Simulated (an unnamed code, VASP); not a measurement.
## One calculation of TiO2, two programs

```
Ti O
1.0
     2.92700    0.00000    0.00000
    -1.46350    2.53486    0.00000
     0.00000    0.00000   32.00000
Ti O
1 2
Direct
  0.00000 0.00000 0.50000
  0.33333 0.66667 0.53159
  0.66667 0.33333 0.46841
```

Alike in both runs: task single point; functional PBE; dispersion D3(BJ); k mesh 9 × 9 × 1; occupations gaussian, width 0.02 eV; no spin polarisation.

```csv
,VASP,unnamed code
version,VASP 6.6.1,unnamed code
potentials or method,"VASP PAW PBE potentials, release 64 (Ti_sv, O), cutoff 520 eV","scalar-relativistic, plane waves, PAW"
valence electrons in the cell,24,24
```

The unnamed code gave:

```
gap on the k mesh at the Fermi level (eV) : 2.90
least direct gap on the mesh (eV)         : 2.93
rms of the force components (eV/Å)        : 0.205
```

Question: Estimate VASP's values.

Answer: gap on the k mesh at the Fermi level (eV): 2.88; least direct gap on the mesh (eV): 2.91; rms of the force components (eV/Å): 0.175.

Atom by atom the forces differ by 0.030 eV/Å (rms over components).

Time and hardware:

- unnamed code: 2.1 s of wall time on 1 thread of an Intel Xeon 6975P-C (Granite Rapids), started by `dft run input.yaml --threads 1 --pin off --max-ram 3072MiB --backend cpu --events-out ev --progress --plain --runs-dir out`.

Each run was timed once on a host shared with other jobs, which can slow it. A run may also have computed things that aren't shown. The unnamed code was a development build. These times show the scale of the cost.
